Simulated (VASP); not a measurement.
# Ni (Fd-3m) in VASP: further runs

Runs on Ni. Level: RPBE. Tasks: single point.

Everything below comes from runs of VASP 6.6.1. Logs are shortened: lines on timing, memory, paths and dates and some standing lists are left out, and cuts for length are marked.

## 1. The cell of the first run

It takes space group Fd-3m (No. 227, cubic). The conventional cell has a = 5.091 Å, b = 5.091 Å, c = 5.091 Å, α = 90.00°, β = 90.00°, γ = 90.00°. Within 2.9 Å of Ni (site symmetry -43m) lie 4 Ni at 2.20 Å.

This isn't the form of Ni at room conditions, which is fcc.

## 2. Single point, RPBE (16.49 Å³/atom)

Input file INCAR:

```
SYSTEM = Ni
PREC = Accurate ; ENCUT = 600
EDIFF = 1E-6 ; ISMEAR = -1
SIGMA = 0.1 ; LREAL = .False.
LASPH = .True. ; NELM = 120
ALGO = Normal ; ISIF = 2
LWAVE = .False. ; LCHARG = .False.
GGA = RP ; NBANDS = 17
GGA_COMPAT = .False.
```

Input file KPOINTS:

```
Automatic mesh
0
Gamma
  12 12 12
  0 0 0
```

Input file POSCAR:

```
Ni
1.0
    0.0000000000      2.5454952125      2.5454952125
    2.5454952125      0.0000000000      2.5454952125
    2.5454952125      2.5454952125      0.0000000000
Ni
2
Direct
    0.1250000000      0.1250000000      0.1250000000
    0.8750000000      0.8750000000      0.8750000000
```

Potentials or basis: VASP PAW PBE potentials, release 64 (Ni).

The run is started by

```console
$ cat potpaw_PBE.64/Ni/POTCAR > POTCAR
$ mpirun -np 1 vasp_std > vasp.out
```

OUTCAR:

```text
SYSTEM = Ni
   PREC = Accurate
   ENCUT = 600
   EDIFF = 1E-6
   ISMEAR = -1
   LREAL = .False.
   LASPH = .True.
   NELM = 120
   ISIF = 2
   GGA = RP

 ion  position               nearest neighbor table
   1  0.125  0.125  0.125-   2 2.20   2 2.20   2 2.20   2 2.20
   2  0.875  0.875  0.875-   1 2.20   1 2.20   1 2.20   1 2.20

  LATTYP: Found a face centered cubic cell.
 ALAT       =     5.0909904250

  Lattice vectors:

 A1 = (   0.0000000000,   2.5454952125,   2.5454952125)
 A2 = (   2.5454952125,   0.0000000000,   2.5454952125)
 A3 = (   2.5454952125,   2.5454952125,   0.0000000000)

Analysis of symmetry for initial positions (statically):
=====================================================================
 Subroutine PRICEL returns:
 Original cell was already a primitive cell.

 Routine SETGRP: Setting up the symmetry group for a
 face centered cubic supercell.

 Subroutine GETGRP returns: Found 48 space group operations
 (whereof 12 operations were pure point group operations)
 out of a pool of 48 trial point group operations.

The static configuration has the point symmetry D_3d.
 The point group associated with its full space group is O_h .

Analysis of symmetry for dynamics (positions and initial velocities):
=====================================================================
 Subroutine PRICEL returns:
 Original cell was already a primitive cell.

 Routine SETGRP: Setting up the symmetry group for a
 face centered cubic supercell.

 Subroutine GETGRP returns: Found 48 space group operations
 (whereof 12 operations were pure point group operations)
 out of a pool of 48 trial point group operations.

The dynamic configuration has the point symmetry D_3d.
 The point group associated with its full space group is O_h .

 Subroutine INISYM returns: Found 48 space group operations
 (whereof 12 operations are pure point group operations),
 and found     1 'primitive' translations

----------------------------------------------------------------------------------------

                                     Primitive cell

  volume of cell :      32.9873

  direct lattice vectors                    reciprocal lattice vectors
     0.000000000  2.545495213  2.545495213    -0.196425433  0.196425433  0.196425433
     2.545495213  0.000000000  2.545495213     0.196425433 -0.196425433  0.196425433
     2.545495213  2.545495213  0.000000000     0.196425433  0.196425433 -0.196425433

  length of vectors
     3.599873852  3.599873852  3.599873852     0.340218830  0.340218830  0.340218830

  position of ions in fractional coordinates (direct lattice)
     0.125000000  0.125000000  0.125000000
     0.875000000  0.875000000  0.875000000

  ion indices of the primitive-cell ions
   primitive index   ion index
                 1           1
                 2           2

----------------------------------------------------------------------------------------

 KPOINTS: Automatic mesh

Automatic generation of k-mesh.
 Grid dimensions read from file:
 generate k-points for:   12   12   12

 Generating k-lattice:

  Cartesian coordinates                     Fractional coordinates (reciprocal lattice)
    -0.016368786  0.016368786  0.016368786     0.083333333  0.000000000  0.000000000
     0.016368786 -0.016368786  0.016368786     0.000000000  0.083333333  0.000000000
     0.016368786  0.016368786 -0.016368786     0.000000000  0.000000000  0.083333333

  Length of vectors
     0.028351569  0.028351569  0.028351569

  Shift w.r.t. Gamma in fractional coordinates (k-lattice)
     0.000000000  0.000000000  0.000000000

 Subroutine IBZKPT returns following result:
 ===========================================

 Found     72 irreducible k-points:

 Following reciprocal coordinates:
            Coordinates               Weight
  0.000000  0.000000  0.000000      1.000000
  0.083333  0.000000  0.000000      8.000000
  0.166667  0.000000  0.000000      8.000000
  0.250000  0.000000  0.000000      8.000000
  0.333333  0.000000  0.000000      8.000000
  0.416667  0.000000  0.000000      8.000000
[... 16 lines left out ...]
  0.500000  0.166667  0.000000     24.000000
 -0.416667  0.166667  0.000000     24.000000
 [... further k-points ...]
   k-points           NKPTS =     72   k-points in BZ     NKDIM =     72   number of bands    NBANDS=     17
   number of dos      NEDOS =    301   number of ions     NIONS =      2
   total plane-waves  NPLWV =  27000
   dimension x,y,z NGX =    30 NGY =   30 NGZ =   30
   dimension x,y,z NGXF=    60 NGYF=   60 NGZF=   60
   ions per type =               2
   NGX,Y,Z   is equivalent  to a cutoff of  13.85, 13.85, 13.85 a.u.
   NGXF,Y,Z  is equivalent  to a cutoff of  27.71, 27.71, 27.71 a.u.
 SYSTEM =  Ni
   PREC   = accura    normal or accurate (medium, high low for compatibility)
   ISTART =      0    job   : 0-new  1-cont  2-samecut
   ICHARG =      2    charge: 1-file 2-atom 10-const
   ISPIN  =      1    spin polarized calculation?
   LNONCOLLINEAR =      F non collinear calculations
   LSORBIT =      F    spin-orbit coupling
   LASPH  =      T    aspherical Exc in radial PAW
   ENCUT  =  600.0 eV  44.10 Ry    6.64 a.u.   7.19  7.19  7.19*2*pi/ulx,y,z
   NELM   =    120;   NELMIN=  2; NELMDL= -5     # of ELM steps
   EDIFF  = 0.1E-05   stopping-criterion for ELM
   LREAL  =      F    real-space projection
   EDIFFG = 0.1E-04   stopping-criterion for IOM
   NSW    =      0    number of steps for IOM
   IBRION =     -1    ionic relax: 0-MD 1-quasi-New 2-CG
   NFREE  =      0    steps in history (QN), initial steepest desc. (CG)
   ISIF   =      2    stress and relaxation
   ISYM   =      2    0-nonsym 1-usesym 2-fastsym
   POTIM  = 0.5000    time-step for ionic-motion
   TEBEG  =    0.0;   TEEND  =   0.0 temperature during run
   PSTRESS=    0.0 pullay stress
   NELECT =      20.0000    total number of electrons
   NUPDOWN=      -1.0000    fix difference up-down
   EMIN   =  10.00;   EMAX   =-10.00  energy-range for DOS
   EFERMI =   0.00;   METHOD = LEGACY
   ISMEAR =    -1;   SIGMA  =   0.10  broadening in eV -4-tet -1-fermi 0-gaus
   EFERMI_NEDOS =   21; number of points for ismear=-14 and -15
   IALGO  =     38    algorithm
   IMIX   =      4    mixing-type and parameters
     AMIX     =   0.40;   BMIX     =  1.00
     AMIX_MAG =   1.60;   BMIX_MAG =  1.00
[... 26 lines left out ...]

 E-fermi :   4.7158     XC(G=0): -10.5412

 val. band max:        4.7151444815   @ k =   0.4167   0.1667   0.0833
 cond. band min:       4.7180723116   @ k =  -0.3333   0.3333   0.1667
 fundamental gap:      0.0029278301
 Fermi energy:         4.7158056659

 k-point     1 :       0.0000    0.0000    0.0000
  band No.  band energies     occupation
      1      -1.6597      2.00000
      2       2.1403      2.00000
      3       2.1403      2.00000
      4       2.1896      2.00000
      5       2.1896      2.00000
      6       2.1896      2.00000
[... 9 lines left out ...]
     16      17.2212      0.00000
     17      17.2212      0.00000

 k-point     2 :       0.0833    0.0000    0.0000
  band No.  band energies     occupation
      1      -1.5351      2.00000
      2       2.0544      2.00000
      3       2.0544      2.00000
      4       2.1945      2.00000
      5       2.3005      2.00000
      6       2.3005      2.00000
[... 9 lines left out ...]
     16      18.0515      0.00000
     17      18.0515      0.00000

 k-point     3 :       0.1667    0.0000    0.0000
  band No.  band energies     occupation
      1      -1.1681      2.00000
      2       1.9921      2.00000
      3       1.9921      2.00000
      4       2.2134      2.00000
      5       2.4214      2.00000
      6       2.4214      2.00000
[... 9 lines left out ...]
     16      18.8785      0.00000
     17      18.8785      0.00000

 k-point     4 :       0.2500    0.0000    0.0000
  band No.  band energies     occupation
      1      -0.5834      2.00000
      2       1.9815      2.00000
      3       1.9815      2.00000
      4       2.2540      2.00000
      5       2.4826      2.00000
      6       2.4826      2.00000
[... 9 lines left out ...]
     16      18.6266      0.00000
     17      18.6266      0.00000

 k-point     5 :       0.3333    0.0000    0.0000
  band No.  band energies     occupation
      1       0.1563      2.00000
      2       2.0230      2.00000
      3       2.0230      2.00000
      4       2.3026      2.00000
      5       2.4546      2.00000
      6       2.4546      2.00000
[... 9 lines left out ...]
     16      18.0509      0.00000
     17      18.0509      0.00000

 k-point     6 :       0.4167    0.0000    0.0000
  band No.  band energies     occupation
      1       0.8901      2.00000
      2       2.1087      2.00000
      3       2.1087      2.00000
      4       2.2772      2.00000
      5       2.3585      2.00000
      6       2.3585      2.00000
[... 9 lines left out ...]
     16      17.6562      0.00000
     17      17.6562      0.00000

 k-point     7 :       0.5000    0.0000    0.0000
  band No.  band energies     occupation
      1       1.2500      2.00000
      2       2.2007      2.00000
      3       2.2010      2.00000
      4       2.2010      2.00000
      5       2.2590      2.00000
      6       2.2590      2.00000
[... 9 lines left out ...]
     16      17.5203      0.00000
     17      17.5203      0.00000

 k-point     8 :       0.0833    0.0833    0.0000
  band No.  band energies     occupation
      1      -1.4934      2.00000
      2       1.9635      2.00000
      3       2.1856      2.00000
      4       2.2001      2.00000
      5       2.2001      2.00000
      6       2.3751      2.00000
[... 9 lines left out ...]
     16      19.0359      0.00000
     17      19.0994      0.00000
[... 203 lines left out ...]
      1      -1.0013      2.00000
      2       1.7850      2.00000
      3       2.2241      2.00000
      4       2.2241      2.00000
      5       2.3180      2.00000
      6       2.5820      2.00000
[... 9 lines left out ...]
     16      16.8346      0.00000
     17      21.3392      0.00000

 k-point    20 :       0.2500    0.1667    0.0000
  band No.  band energies     occupation
      1      -0.5652      2.00000
      2       1.7275      2.00000
      3       2.2180      2.00000
      4       2.2363      2.00000
      5       2.4174      2.00000
      6       2.6796      2.00000
[... 9 lines left out ...]
     16      16.5025      0.00000
     17      21.7429      0.00000

 k-point    21 :       0.3333    0.1667    0.0000
  band No.  band energies     occupation
      1       0.0632      2.00000
      2       1.7201      2.00000
      3       2.2258      2.00000
      4       2.2436      2.00000
      5       2.4657      2.00000
      6       2.7111      2.00000
[... 9 lines left out ...]
     16      17.6966      0.00000
     17      21.0848      0.00000

 k-point    22 :       0.4167    0.1667    0.0000
  band No.  band energies     occupation
      1       0.7866      2.00000
      2       1.7500      2.00000
      3       2.2262      2.00000
      4       2.2279      2.00000
      5       2.4765      2.00000
      6       2.6521      2.00000
[... 9 lines left out ...]
     16      19.2228      0.00000
     17      20.2951      0.00000

 k-point    23 :       0.5000    0.1667    0.0000
  band No.  band energies     occupation
      1       1.3896      2.00000
      2       1.7751      2.00000
      3       2.1632      2.00000
      4       2.1818      2.00000
      5       2.5280      2.00000
      6       2.5770      2.00000
[... 9 lines left out ...]
     16      19.6584      0.00000
     17      20.1408      0.00000

 k-point    24 :      -0.4167    0.1667    0.0000
  band No.  band energies     occupation
      1       1.4631      2.00000
      2       1.8808      2.00000
      3       2.0541      2.00000
      4       2.1835      2.00000
      5       2.4753      2.00000
      6       2.6246      2.00000
[... 9 lines left out ...]
     16      19.2092      0.00000
     17      20.0519      0.00000

 [... further k-points ...]

------------------------ aborting loop because EDIFF is reached ----------------------------------------

  FORCE on cell =-STRESS in cart. coord.  units (eV):
  Direction    XX          YY          ZZ          XY          YZ          ZX
  --------------------------------------------------------------------------------------
  -------------------------------------------------------------------------------------
  Total        0.7376220      0.7376220      0.7376220     -0.0000000     -0.0000000      0.0000000
  in kB       35.8259380     35.8259380     35.8259380     -0.0000000     -0.0000000      0.0000000
  external PRESSURE =      35.8259380 kB  Pullay stress =       0.0000000 kB

 VOLUME and BASIS-vectors are now :
 -----------------------------------------------------------------------------
  energy-cutoff  :      600.00
  volume of cell :       32.99
      direct lattice vectors                 reciprocal lattice vectors
     0.000000000  2.545495213  2.545495213    -0.196425433  0.196425433  0.196425433
     2.545495213  0.000000000  2.545495213     0.196425433 -0.196425433  0.196425433
     2.545495213  2.545495213  0.000000000     0.196425433  0.196425433 -0.196425433

 POSITION                                       TOTAL-FORCE (eV/Angst)
 -----------------------------------------------------------------------------------
      0.63637      0.63637      0.63637        -0.000000     -0.000000     -0.000000
      4.45462      4.45462      4.45462         0.000000      0.000000      0.000000
 -----------------------------------------------------------------------------------
    total drift:                               -0.000000      0.000000      0.000000

  FREE ENERGIE OF THE ION-ELECTRON SYSTEM (eV)
  ---------------------------------------------------
  free  energy   TOTEN  =        -7.5513452665 eV

  energy  without entropy=       -7.3376802587  energy(sigma->0) =       -7.44451276
```

It took 97 s on 1 thread of Intel Xeon 8259CL, shared host; peak memory 0.16 GiB.

Results:

- Free energy: -7.5513 eV
- Pressure: 3.6 GPa
- Band gap on the k mesh: zero (bands 10 and 11 overlap by 0.30 eV)

Caveat: the cell stands under pressure; the PAW data sets were made with another functional, which shifts forces and pressure a little; the run has no spin polarisation. Spin polarisation is off, so any magnetic state and its effect on volume and gap are missing.

## 3. Single point, RPBE (17.18 Å³/atom)

This run uses another cell than the first one, of 17.18 Å³/atom.

Input file INCAR:

```
  PREC = Accurate
  ENCUT = 600
  EDIFF = 1E-6
  ISMEAR = -1
  SIGMA = 0.1
  LREAL = F
  LASPH = T
  NELM = 120
  ALGO = Normal
  ISIF = 2
  LWAVE = F
  LCHARG = F
  GGA = RP
  NBANDS = 17
  GGA_COMPAT = F
```

Input file KPOINTS:

```
regular mesh
0
Gamma
  12 12 12
```

Input file POSCAR:

```
Ni
1.0
    0.0000000000      2.5803693435      2.5803693435
    2.5803693435      0.0000000000      2.5803693435
    2.5803693435      2.5803693435      0.0000000000
Ni
2
Direct
    0.1250000000      0.1250000000      0.1250000000
    0.8750000000      0.8750000000      0.8750000000
```

Potentials or basis: VASP PAW PBE potentials, release 64 (Ni).

The run is started by

```console
$ cat potpaw_PBE.64/Ni/POTCAR > POTCAR
$ mpirun -np 1 vasp_std > vasp.out
```

It took 95 s on 1 thread of Intel Xeon 8259CL, shared host; peak memory 0.16 GiB.

The run converged. Its results:

```yaml
Free_energy: -7.5667 eV
Pressure: 0.0 GPa
Band_gap_on_the_k_mesh: zero (bands 10 and 11 overlap by 0.28 eV)
```

Levels at points of the mesh, in eV from the Fermi level:
```
           k point  band 6  band 7  band 8  band 9  band 10  band 11  band 12  band 13  band 14  band 15
(0.00, 0.00, 0.00)   -2.40   -1.00   -1.00   -1.00    -0.09    -0.09    11.58    11.58    11.58    12.20
(0.50, 0.00, 0.00)   -2.32   -1.18   -0.70   -0.70    -0.22    -0.22     0.86     8.50     8.50    12.15
(0.50, 0.50, 0.00)   -1.91   -1.21   -1.21   -0.09    -0.09     1.33     1.33     4.55     4.55     9.27
```

Caveat: the PAW data sets were made with another functional, which shifts forces and pressure a little; the run has no spin polarisation.

## 4. Single point, RPBE (18.56 Å³/atom)

This run uses another cell than the first one, of 18.56 Å³/atom.

Input file INCAR:

```
SYSTEM = Ni
ALGO = Normal
EDIFF = 1E-6
ENCUT = 600
GGA = RP
GGA_COMPAT = .False.
ISIF = 2
ISMEAR = -1
LASPH = .True.
LCHARG = .False.
LREAL = .False.
LWAVE = .False.
NBANDS = 17
NELM = 120
PREC = Accurate
SIGMA = 0.1
```

Input file KPOINTS:

```
k-points
0
Gamma
  12 12 12
  0 0 0
```

Input file POSCAR:

```
Ni
1.0
    0.0000000000      2.6474217066      2.6474217066
    2.6474217066      0.0000000000      2.6474217066
    2.6474217066      2.6474217066      0.0000000000
Ni
2
Direct
    0.1250000000      0.1250000000      0.1250000000
    0.8750000000      0.8750000000      0.8750000000
```

The run is started by

```console
$ cat potpaw_PBE.64/Ni/POTCAR > POTCAR
$ mpirun -np 1 vasp_std > vasp.out
```

It took 1.7 min on 1 thread of Intel Xeon 8259CL, shared host; peak memory 0.16 GiB.

The run converged. Its results:

- Free energy: -7.5222 eV
- Pressure: -5.0 GPa
- Band gap on the k mesh: zero (bands 10 and 11 overlap by 0.25 eV)

Levels at points of the mesh, in eV from the Fermi level:
```tsv
k point	band 6	band 7	band 8	band 9	band 10	band 11	band 12	band 13	band 14	band 15
(0.00, 0.00, 0.00)	-2.17	-0.90	-0.90	-0.90	-0.09	-0.09	10.93	10.93	10.93	11.64
(0.50, 0.00, 0.00)	-2.07	-1.00	-0.64	-0.64	-0.20	-0.20	0.76	8.06	8.06	11.83
(0.50, 0.50, 0.00)	-1.78	-1.09	-1.09	-0.09	-0.09	1.24	1.24	4.42	4.42	8.84
```

Caveat: the cell stands under tension; the PAW data sets were made with another functional, which shifts forces and pressure a little; the run has no spin polarisation. Spin polarisation is off, so any magnetic state and its effect on volume and gap are missing.

## 5. Single point, RPBE (19.24 Å³/atom)

This run uses another cell than the first one, of 19.24 Å³/atom.

Input file INCAR:

```
SYSTEM = Ni
ALGO = Normal
EDIFF = 1E-6
ENCUT = 600
GGA = RP
GGA_COMPAT = .FALSE.
ISIF = 2
ISMEAR = -1
LASPH = .TRUE.
LCHARG = .FALSE.
LREAL = .FALSE.
LWAVE = .FALSE.
NBANDS = 17
NELM = 120
PREC = Accurate
SIGMA = 0.1
```

Input file KPOINTS:

```
k-points
0
G
  12 12 12
  0 0 0
```

Input file POSCAR:

```
Ni
1.0
    0.0000000000      2.6797105194      2.6797105194
    2.6797105194      0.0000000000      2.6797105194
    2.6797105194      2.6797105194      0.0000000000
Ni
2
Direct
    0.1250000000      0.1250000000      0.1250000000
    0.8750000000      0.8750000000      0.8750000000
```

The run is started by

```console
$ cat potpaw_PBE.64/Ni/POTCAR > POTCAR
$ mpirun -np 1 vasp_std > vasp.out
```

Wall time 99 s (1 thread of Intel Xeon 8259CL, shared host); peak memory 0.17 GiB.

The run converged. Its results:

* Free energy: -7.4724 eV
* Pressure: -6.7 GPa
* Band gap on the k mesh: zero (bands 10 and 11 overlap by 0.24 eV)

Levels at points of the mesh, in eV from the Fermi level:
```
           k point  band 8  band 9  band 10  band 11  band 12  band 13
(0.00, 0.00, 0.00)   -0.86   -0.86    -0.10    -0.10    10.64    10.64
(0.50, 0.00, 0.00)   -0.61   -0.61    -0.20    -0.20     0.72     7.86
(0.50, 0.50, 0.00)   -1.04   -0.09    -0.09     1.19     1.19     4.36
```

Caveat: the cell stands under tension; the PAW data sets were made with another functional, which shifts forces and pressure a little; the run has no spin polarisation. Spin polarisation is off, so any magnetic state and its effect on volume and gap are missing.

## 6. The runs side by side

| cell | gap on the mesh (eV) | pressure (GPa) |
| --- | --- | --- |
| a = 3.600 Å, angles 60.0°, 2 atoms | none | 3.6 |
| a = 3.649 Å, angles 60.0°, 2 atoms | none | 0.0 |
| a = 3.744 Å, angles 60.0°, 2 atoms | none | -5.0 |
| a = 3.790 Å, angles 60.0°, 2 atoms | none | -6.7 |

Alike in all rows: task single point; level RPBE; potentials or basis VASP PAW PBE potentials, release 64 (Ni); no spin polarisation; k mesh 12 × 12 × 12; cutoff (eV) 600; smearing fermi-dirac 0.1 eV.

Caveats: the PAW data sets were made with another functional, which shifts forces and pressure a little; the run has no spin polarisation; the cell stands under tension (at least some runs); the cell stands under pressure (at least some runs).

Absolute energies hang on the potentials; compare differences alone.
